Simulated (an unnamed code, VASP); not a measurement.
One calculation of PtS2, two programs

INCAR

```
PREC = Accurate
ENCUT = 600
EDIFF = 1E-6
ISMEAR = -1
SIGMA = 0.05
LREAL = F
LASPH = T
NELM = 100
ALGO = Normal
ISIF = 3
LWAVE = F
LCHARG = F
GGA = PE
IBRION = 2
NSW = 100
EDIFFG = -0.005
```

The input KPOINTS:

```
regular mesh
0
Gamma
  11 11 11
```

The input POSCAR:

```
PtS2
1.0
    0.0000000000      2.7064318671      2.7064318671
    2.7064318671      0.0000000000      2.7064318671
    2.7064318671      2.7064318671      0.0000000000
Pt S
1 2
Direct
    0.0000000000      0.0000000000      0.0000000000
    0.2500000000      0.2500000000      0.2500000000
    0.7500000000      0.7500000000      0.7500000000
```

Input for the unnamed code:

```yaml
crystal:
  lattice:
    - [0.0, 2.7064318671, 2.7064318671]
    - [2.7064318671, 0.0, 2.7064318671]
    - [2.7064318671, 2.7064318671, 0.0]
  atoms:
    - { symbol: Pt, position: [0.0, 0.0, 0.0] }
    - { symbol: S, position: [0.25, 0.25, 0.25] }
    - { symbol: S, position: [0.75, 0.75, 0.75] }
kpoints:
  mp_grid: { grid: [11, 11, 11] }
scf:
  occupations: { method: fermi_dirac, width: 0.05 }
hamiltonian:
  xc: pbe
  pseudopotentials: { kind: paw }
output:
  forces: true
  stress: true
relax:
  f_tol: 0.005
  max_steps: 80
  cell: {}
```

Alike in both runs: task relaxation of cell and atoms; functional PBE; k mesh 11 × 11 × 11; occupations fermi-dirac, width 0.05 eV; no spin polarisation.

|  | VASP | unnamed code |
| --- | --- | --- |
| version | VASP 6.6.1 | unnamed code |
| potentials or method | VASP PAW PBE potentials, release 64 (Pt, S) | PAW with the unnamed code's default frozen-core files, scalar-relativistic |
| plane-wave cutoff (eV) | 600 | 420 |
| valence electrons in the cell | 22 | 30 |

```csv
,VASP,unnamed code,unnamed code less VASP
relaxed volume (Å³/atom),17.71,17.74,+0.035
relaxed length of the cell vector where the two differ most in proportion (Å),4.220,4.222,+0.0027
```

VASP's potentials hold 22 valence electrons a cell and the unnamed code's 30, so a difference there can come from the potentials and not from the codes.

Neither program's run includes spin-orbit coupling. Noted on VASP's run: the volume moved by over 15 %.
